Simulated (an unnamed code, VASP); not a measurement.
One calculation of SnO2, two programs

```xyz
12
Lattice="-4.0511 4.0514 -0.0007 4.0546 4.0548 -0.0002 2.0252 -2.0252 -5.1793" Properties=species:S:1:pos:R:3 pbc="T T T"
Sn   -2.0241    6.0786   -0.0009
Sn   -2.0257    2.0254   -0.0002
Sn    0.0008    2.0272   -2.5901
Sn    4.0539    2.0287   -2.5897
O     0.0007    2.0271   -0.4935
O     0.0024    6.0787   -0.4938
O     2.0273    2.0283   -2.0969
O     2.0290    6.0806   -2.0970
O    -0.0005    2.0269   -4.6867
O     4.0538    2.0287   -4.6863
O     0.0006    0.0005   -3.0828
O     0.0014    4.0535   -3.0836
```

Change from the starting cell: cell x2, atoms moved at random (sigma 0.15 Å) and cell strained at random (1.5 %), then relaxed without symmetry.

Alike in both runs: functional PBE; k mesh 4 × 2 × 4; occupations gaussian, width 0.1 eV; no spin polarisation.

The unnamed code relaxed the structure, and its values are those at the end. VASP's run is a single point on that final structure, the one shown.

|  | VASP | unnamed code |
| --- | --- | --- |
| version | VASP 6.6.1 | unnamed code |
| potentials or method | VASP PAW PBE potentials, release 64 (Sn_d, O) | scalar-relativistic, plane waves, PAW |
| plane-wave cutoff (eV) | 520 | 420 |
| valence electrons in the cell | 104 | 104 |

|  | VASP | unnamed code | unnamed code less VASP |
| --- | --- | --- | --- |
| gap on the k mesh at the Fermi level (eV) | 1.32 | 1.33 | +0.012 |
| least direct gap on the mesh (eV) | 1.36 | 1.37 | +0.012 |
| pressure (GPa) | 0.5 | 0.0 | -0.54 |
| rms of the force components (eV/Å) | 0.012 | 0.001 | -0.0117 |

The functional is the same, so the differences come from potentials, cutoffs and numerics.

The k mesh is coarse, so the values compare programs but aren't converged.

Time and hardware:

- unnamed code: 5.3 min of wall time on 1 thread of an Intel Xeon at 2.5 GHz (Skylake/Cascade Lake), started by `dft run input.yaml --threads 1 --pin off --max-ram 2560MiB --backend cpu --events-out ev --progress --plain --runs-dir out`.

Each run was timed once on a host shared with other jobs, which can slow it. The unnamed code's time covers its whole relaxation, of 8 steps. The unnamed code was a development build.
